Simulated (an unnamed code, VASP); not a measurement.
## Sb in VASP and in the unnamed code

File POSCAR:

```
Sb
1.0
    3.1224020000      0.0000000000      0.0000000000
    0.0000000000      4.3475180000      0.0000000000
   -0.0389150000      0.0000000000      4.4058520000
Sb
2
Direct
    0.0113890000      0.2500000000      0.2411660000
    0.9886110000      0.7500000000      0.7588340000
```

Contents of INCAR.step1:

```
SYSTEM = Sb
  PREC = Accurate
  ENCUT = 400
  EDIFF = 1E-5
  ISMEAR = -1
  SIGMA = 0.05
  LREAL = .False.
  LASPH = .True.
  NELM = 120
  ALGO = Normal
  ISIF = 2
  LWAVE = .True.
  NBANDS = 22
  GGA = PE
  GGA_COMPAT = .False.
```

Contents of INCAR.step2:

```
SYSTEM = Sb
  PREC = Accurate
  ENCUT = 400
  EDIFF = 1E-6
  ISMEAR = -1
  SIGMA = 0.05
  LREAL = .False.
  LASPH = .True.
  NELM = 120
  ALGO = Normal
  ISIF = 2
  LWAVE = .False.
  LCHARG = .True.
  GGA = PE
  LHFCALC = .True.
  HFSCREEN = 0.2079
  PRECFOCK = Normal
  LELF = .True.
  LVHAR = .True.
  NBANDS = 22
  ISTART = 1
  GGA_COMPAT = .False.
```

File KPOINTS:

```
regular mesh
0
Gamma
  6 4 4
  0 0 0
```

The input input:

```
crystal:
  lattice:
    - [3.122402, 0.0, 0.0]
    - [0.0, 4.347518, 0.0]
    - [-0.038915, 0.0, 4.405852]
  atoms:
    - { symbol: Sb, position: [0.011389, 0.25, 0.241166] }
    - { symbol: Sb, position: [0.988611, 0.75, 0.758834] }
hamiltonian:
  xc: hse06
  pseudopotentials: { kind: paw }
kpoints:
  mp_grid: { grid: [6, 4, 4] }
scf:
  occupations: { method: fermi_dirac, width: 0.05 }
output:
  forces: true
  stress: true
  eigenvalues: true
  write_density: true
  write_potential: true
  elf: true
  volumetric_format: npy
```

Alike in both runs: task single point; functional HSE06; k mesh 6 × 4 × 4; occupations fermi-dirac, width 0.05 eV; no spin polarisation.

```csv
,VASP,unnamed code
version,VASP 6.6.1,unnamed code
potentials or method,"VASP PAW PBE potentials, release 64 (Sb_d_GW)",unnamed-code PAW
plane-wave cutoff (eV),400,420
valence electrons in the cell,30,30
```

|  | VASP | unnamed code | unnamed code less VASP |
| --- | --- | --- | --- |
| gap on the k mesh at the Fermi level (eV) | none | none | - |
| rms of the force components (eV/Å) | 0.029 | 0.029 | +0.0003 |

Atom by atom the forces differ by 0.000 eV/Å (rms over components). A gap of «none» marks a metal or a gap that the smearing closes. With one functional, cell and mesh, what is left measures potentials, basis and numerics.

The k mesh is coarse, so the values compare programs but aren't converged. Spin-orbit coupling is off throughout.

Time and hardware:

- unnamed code: 29 s of wall time on 1 NVIDIA H100 GPU, with 2 threads of an AMD EPYC 7R13 (Zen 3).

Each time is that of a single run on a shared host, so it is rough. A run may also have computed things that aren't shown. The unnamed code was a development build. These times show the scale of the cost.
